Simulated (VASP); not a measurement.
# Br (Fm-3m) in VASP: single point with LDA

Aim: the single point of Br with LDA.

All numbers are computed with VASP 6.6.1; they aren't measurements. Logs are shortened: lines on timing, memory, paths and dates and some standing lists are left out, and cuts for length are marked.

## Step 1: The cell of the first run

Symmetry: Fm-3m, No. 225, cubic system. The conventional cell has a = 4.533 Å, b = 4.533 Å, c = 4.533 Å, α = 90.00°, β = 90.00°, γ = 90.00°. Within 4.2 Å of Br (site symmetry m-3m) lie 12 Br at 3.21 Å.

## Step 2: Single point, LDA

Input file INCAR:

```
SYSTEM = Br
ALGO     = Normal         ! electronic algorithm
EDIFF    = 1E-6           ! SCF threshold, eV
ENCUT    = 500            ! plane-wave cutoff, eV
GGA      = CA             ! functional
GGA_COMPAT= .FALSE.      
ISIF     = 2              ! what is computed and relaxed
ISMEAR   = -1             ! smearing method
LASPH    = .TRUE.         ! aspherical terms in the spheres
LCHARG   = .TRUE.         ! write CHGCAR
LELF     = .TRUE.         ! ELF
LREAL    = .FALSE.        ! projectors in reciprocal space
LVHAR    = .TRUE.       
LWAVE    = .FALSE.        ! write WAVECAR
NBANDS   = 10             ! bands
NELM     = 120            ! most SCF steps
PREC     = Accurate       ! precision mode
SIGMA    = 0.05           ! smearing width, eV
```

Input file KPOINTS:

```
k-points
0
G
  14 14 14
  0 0 0
```

Input file POSCAR:

```
Br
1.0
    0.0000000000      2.2663000335      2.2663000335
    2.2663000335      0.0000000000      2.2663000335
    2.2663000335      2.2663000335      0.0000000000
Br
1
Direct
    0.0000000000      0.0000000000      0.0000000000
```

Potentials or basis: VASP PAW LDA potentials, release 64 (Br).

Started as:

```
$ cat potpaw_LDA.64/Br/POTCAR > POTCAR
$ mpirun -np 1 vasp_std > vasp.out
```

OUTCAR:

```text
SYSTEM = Br
   EDIFF = 1E-6
   ENCUT = 500
   GGA = CA
   ISIF = 2
   ISMEAR = -1
   LASPH = .TRUE.
   LREAL = .FALSE.
   NELM = 120
   PREC = Accurate

 ion  position               nearest neighbor table
   1  0.000  0.000  0.000-

  LATTYP: Found a face centered cubic cell.
 ALAT       =     4.5326000670

  Lattice vectors:

 A1 = (   0.0000000000,   2.2663000335,   2.2663000335)
 A2 = (   2.2663000335,   0.0000000000,   2.2663000335)
 A3 = (   2.2663000335,   2.2663000335,   0.0000000000)

Analysis of symmetry for initial positions (statically):
=====================================================================
 Subroutine PRICEL returns:
 Original cell was already a primitive cell.

 Routine SETGRP: Setting up the symmetry group for a
 face centered cubic supercell.

 Subroutine GETGRP returns: Found 48 space group operations
 (whereof 48 operations were pure point group operations)
 out of a pool of 48 trial point group operations.

The static configuration has the point symmetry O_h .

Analysis of symmetry for dynamics (positions and initial velocities):
=====================================================================
 Subroutine PRICEL returns:
 Original cell was already a primitive cell.

 Routine SETGRP: Setting up the symmetry group for a
 face centered cubic supercell.

 Subroutine GETGRP returns: Found 48 space group operations
 (whereof 48 operations were pure point group operations)
 out of a pool of 48 trial point group operations.

The dynamic configuration has the point symmetry O_h .

 Subroutine INISYM returns: Found 48 space group operations
 (whereof 48 operations are pure point group operations),
 and found     1 'primitive' translations

----------------------------------------------------------------------------------------

                                     Primitive cell

  volume of cell :      23.2800

  direct lattice vectors                    reciprocal lattice vectors
     0.000000000  2.266300033  2.266300033    -0.220623921  0.220623921  0.220623921
     2.266300033  0.000000000  2.266300033     0.220623921 -0.220623921  0.220623921
     2.266300033  2.266300033  0.000000000     0.220623921  0.220623921 -0.220623921

  length of vectors
     3.205032244  3.205032244  3.205032244     0.382131841  0.382131841  0.382131841

  position of ions in fractional coordinates (direct lattice)
     0.000000000  0.000000000  0.000000000

  ion indices of the primitive-cell ions
   primitive index   ion index
                 1           1

----------------------------------------------------------------------------------------

 KPOINTS: k-points

Automatic generation of k-mesh.
 Grid dimensions read from file:
 generate k-points for:   14   14   14

 Generating k-lattice:

  Cartesian coordinates                     Fractional coordinates (reciprocal lattice)
    -0.015758852  0.015758852  0.015758852     0.071428571  0.000000000  0.000000000
     0.015758852 -0.015758852  0.015758852     0.000000000  0.071428571  0.000000000
     0.015758852  0.015758852 -0.015758852     0.000000000  0.000000000  0.071428571

  Length of vectors
     0.027295131  0.027295131  0.027295131

  Shift w.r.t. Gamma in fractional coordinates (k-lattice)
     0.000000000  0.000000000  0.000000000

 Subroutine IBZKPT returns following result:
 ===========================================

 Found    104 irreducible k-points:

 Following reciprocal coordinates:
            Coordinates               Weight
  0.000000  0.000000  0.000000      1.000000
  0.071429  0.000000  0.000000      8.000000
  0.142857  0.000000  0.000000      8.000000
  0.214286  0.000000  0.000000      8.000000
  0.285714  0.000000  0.000000      8.000000
  0.357143  0.000000  0.000000      8.000000
[... 16 lines left out ...]
  0.214286  0.142857  0.000000     24.000000
  0.285714  0.142857  0.000000     24.000000
 [... further k-points ...]
   k-points           NKPTS =    104   k-points in BZ     NKDIM =    104   number of bands    NBANDS=     10
   number of dos      NEDOS =    301   number of ions     NIONS =      1
   total plane-waves  NPLWV =  13824
   dimension x,y,z NGX =    24 NGY =   24 NGZ =   24
   dimension x,y,z NGXF=    48 NGYF=   48 NGZF=   48
   ions per type =               1
   NGX,Y,Z   is equivalent  to a cutoff of  12.45, 12.45, 12.45 a.u.
   NGXF,Y,Z  is equivalent  to a cutoff of  24.90, 24.90, 24.90 a.u.
 SYSTEM =  Br
   PREC   = accura    normal or accurate (medium, high low for compatibility)
   ISTART =      0    job   : 0-new  1-cont  2-samecut
   ICHARG =      2    charge: 1-file 2-atom 10-const
   ISPIN  =      1    spin polarized calculation?
   LNONCOLLINEAR =      F non collinear calculations
   LSORBIT =      F    spin-orbit coupling
   LASPH  =      T    aspherical Exc in radial PAW
   ENCUT  =  500.0 eV  36.75 Ry    6.06 a.u.   5.84  5.84  5.84*2*pi/ulx,y,z
   NELM   =    120;   NELMIN=  2; NELMDL= -5     # of ELM steps
   EDIFF  = 0.1E-05   stopping-criterion for ELM
   LREAL  =      F    real-space projection
   EDIFFG = 0.1E-04   stopping-criterion for IOM
   NSW    =      0    number of steps for IOM
   IBRION =     -1    ionic relax: 0-MD 1-quasi-New 2-CG
   NFREE  =      0    steps in history (QN), initial steepest desc. (CG)
   ISIF   =      2    stress and relaxation
   ISYM   =      2    0-nonsym 1-usesym 2-fastsym
   POTIM  = 0.5000    time-step for ionic-motion
   TEBEG  =    0.0;   TEEND  =   0.0 temperature during run
   PSTRESS=    0.0 pullay stress
   NELECT =       7.0000    total number of electrons
   NUPDOWN=      -1.0000    fix difference up-down
   EMIN   =  10.00;   EMAX   =-10.00  energy-range for DOS
   EFERMI =   0.00;   METHOD = LEGACY
   ISMEAR =    -1;   SIGMA  =   0.05  broadening in eV -4-tet -1-fermi 0-gaus
   EFERMI_NEDOS =   21; number of points for ismear=-14 and -15
   IALGO  =     38    algorithm
   IMIX   =      4    mixing-type and parameters
     AMIX     =   0.40;   BMIX     =  1.00
     AMIX_MAG =   1.60;   BMIX_MAG =  1.00
  volume/ion in A,a.u.               =      23.28       157.10
  Fermi-wavevector in a.u.,A,eV,Ry     =   1.096765  2.072585 16.366348  1.202893
  Thomas-Fermi vector in A             =   2.233113
   LORBIT       =      0    0 simple, 1 ext, 2 COOP (PROOUT), +10 PAW based schemes
   GGA     = CA    functional components
   LHFCALC =     F    Hartree Fock is set to
   AEXX    =    0.0000 exact exchange contribution
   IVDW    =     0    specifies the selected vdW correction
   LEPSILON=     F    determine dielectric tensor
   LRPA    =     F    only Hartree local field effects (RPA)
 non-spin polarized calculation
  energy-cutoff  :      500.00
  volume of cell :       23.28
 maximum number of plane-waves:       609
   NGX = 11   NGY = 11   NGZ = 11

 number of electron       7.0000002 magnetization

 Free energy of the ion-electron system (eV)
  ---------------------------------------------------
  ext. energy  EPLUGINS =         0.00000000
  ---------------------------------------------------
  free energy    TOTEN  =        -1.63066601 eV

  energy without entropy =       -1.61893872  energy(sigma->0) =       -1.62480236

 E-fermi :   2.9540     XC(G=0): -10.2226

 val. band max:        2.9495948333   @ k =   0.2143   0.2143   0.0000
 cond. band min:       2.9937681010   @ k =  -0.2857   0.0714   0.0000
 fundamental gap:      0.0441732676
 Fermi energy:         2.9540173916

 k-point     1 :       0.0000    0.0000    0.0000
  band No.  band energies     occupation
      1     -13.1681      2.00000
      2       4.0697      0.00000
      3       4.0697      0.00000
      4       4.0697      0.00000
      5      11.4619      0.00000
      6      15.4591      0.00000
      7      15.4591      0.00000
      8      15.4591      0.00000
      9      19.5627      0.00000
     10      20.1873      0.00000

 k-point     2 :       0.0714    0.0000    0.0000
  band No.  band energies     occupation
      1     -13.0983      2.00000
      2       3.5863      0.00001
      3       4.0229      0.00000
      4       4.0229      0.00000
      5      11.8430      0.00000
      6      15.1150      0.00000
      7      15.5998      0.00000
      8      15.5998      0.00000
      9      19.7340      0.00000
     10      19.7341      0.00000

 k-point     3 :       0.1429    0.0000    0.0000
  band No.  band energies     occupation
      1     -12.8946      2.00000
      2       2.4291      1.99994
      3       3.8966      0.00000
      4       3.8966      0.00000
      5      12.4351      0.00000
      6      14.8789      0.00000
      7      15.9044      0.00000
      8      15.9044      0.00000
      9      19.0448      0.00000
     10      19.0448      0.00000

 k-point     4 :       0.2143    0.0000    0.0000
  band No.  band energies     occupation
      1     -12.5755      2.00000
      2       1.0332      2.00000
      3       3.7260      0.00000
      4       3.7260      0.00000
      5      12.3279      0.00000
      6      15.7013      0.00000
      7      15.9679      0.00000
      8      15.9679      0.00000
      9      18.9911      0.00000
     10      18.9911      0.00000

 k-point     5 :       0.2857    0.0000    0.0000
  band No.  band energies     occupation
      1     -12.1783      2.00000
      2      -0.3304      2.00000
      3       3.5506      0.00001
      4       3.5506      0.00001
      5      11.8904      0.00000
      6      15.6012      0.00000
      7      15.6012      0.00000
      8      16.9713      0.00000
      9      19.8636      0.00000
     10      19.8636      0.00000

 k-point     6 :       0.3571    0.0000    0.0000
  band No.  band energies     occupation
      1     -11.7677      2.00000
      2      -1.4841      2.00000
      3       3.4034      0.00025
      4       3.4034      0.00025
      5      11.5115      0.00000
      6      15.1533      0.00000
      7      15.1533      0.00000
      8      17.7026      0.00000
      9      20.4321      0.00000
     10      21.2997      0.00000
[... 183 lines left out ...]
 k-point    21 :      -0.0714    0.0714    0.0000
  band No.  band energies     occupation
      1     -12.9838      2.00000
      2       3.0101      0.49123
      3       3.7317      0.00000
      4       4.0400      0.00000
      5      12.3579      0.00000
      6      14.6439      0.00000
      7      15.7288      0.00000
      8      16.0079      0.00000
      9      18.7347      0.00000
     10      19.7192      0.00000

 k-point    22 :       0.1429    0.1429    0.0000
  band No.  band energies     occupation
      1     -12.8031      2.00000
      2       2.5829      1.99880
      3       3.4865      0.00005
      4       3.4865      0.00005
      5      13.0207      0.00000
      6      13.5436      0.00000
      7      16.6599      0.00000
      8      16.6599      0.00000
      9      17.0474      0.00000
     10      20.6812      0.00000

 k-point    23 :       0.2143    0.1429    0.0000
  band No.  band energies     occupation
      1     -12.5663      2.00000
      2       1.6739      2.00000
      3       3.2393      0.00663
      4       3.3019      0.00190
      5      12.9766      0.00000
      6      13.4577      0.00000
      7      16.0636      0.00000
      8      17.1352      0.00000
      9      17.8715      0.00000
     10      20.7876      0.00000

 k-point    24 :       0.2857    0.1429    0.0000
  band No.  band energies     occupation
      1     -12.2298      2.00000
      2       0.4991      2.00000
      3       3.0311      0.35282
      4       3.0649      0.19640
      5      12.5428      0.00000
      6      13.9489      0.00000
      7      15.5067      0.00000
      8      17.1642      0.00000
      9      19.3726      0.00000
     10      21.2783      0.00000

 [... further k-points ...]

------------------------ aborting loop because EDIFF is reached ----------------------------------------

  FORCE on cell =-STRESS in cart. coord.  units (eV):
  Direction    XX          YY          ZZ          XY          YZ          ZX
  --------------------------------------------------------------------------------------
  -------------------------------------------------------------------------------------
  Total       -0.1189575     -0.1189575     -0.1189575     -0.0000000      0.0000000     -0.0000000
  in kB       -8.1869147     -8.1869147     -8.1869147     -0.0000000      0.0000000     -0.0000000
  external PRESSURE =      -8.1869147 kB  Pullay stress =       0.0000000 kB

 VOLUME and BASIS-vectors are now :
 -----------------------------------------------------------------------------
  energy-cutoff  :      500.00
  volume of cell :       23.28
      direct lattice vectors                 reciprocal lattice vectors
     0.000000000  2.266300033  2.266300033    -0.220623921  0.220623921  0.220623921
     2.266300033  0.000000000  2.266300033     0.220623921 -0.220623921  0.220623921
     2.266300033  2.266300033  0.000000000     0.220623921  0.220623921 -0.220623921

 POSITION                                       TOTAL-FORCE (eV/Angst)
 -----------------------------------------------------------------------------------
      0.00000      0.00000      0.00000         0.000000      0.000000      0.000000
 -----------------------------------------------------------------------------------
    total drift:                                0.000000      0.000000      0.000000

  FREE ENERGIE OF THE ION-ELECTRON SYSTEM (eV)
  ---------------------------------------------------
  free  energy   TOTEN  =        -1.6306660116 eV

  energy  without entropy=       -1.6189387183  energy(sigma->0) =       -1.62480236
```

It used 15 s of CPU time on 1 thread of Intel(R) Xeon(R) Processor (Emerald Rapids), with other jobs on the host.

Results:

| Property | Result |
| --- | --- |
| Free energy | -1.6307 eV |
| Pressure | -0.8 GPa |
| Band gap on the k mesh | zero (an odd number of electrons rules out a gap without spin polarisation) |

Caveat: an odd number of electrons without spin polarisation forces a metal; a magnetic or distorted state may lie lower.

The gap in the log of VASP goes by the Fermi energy; the results here count the filled bands.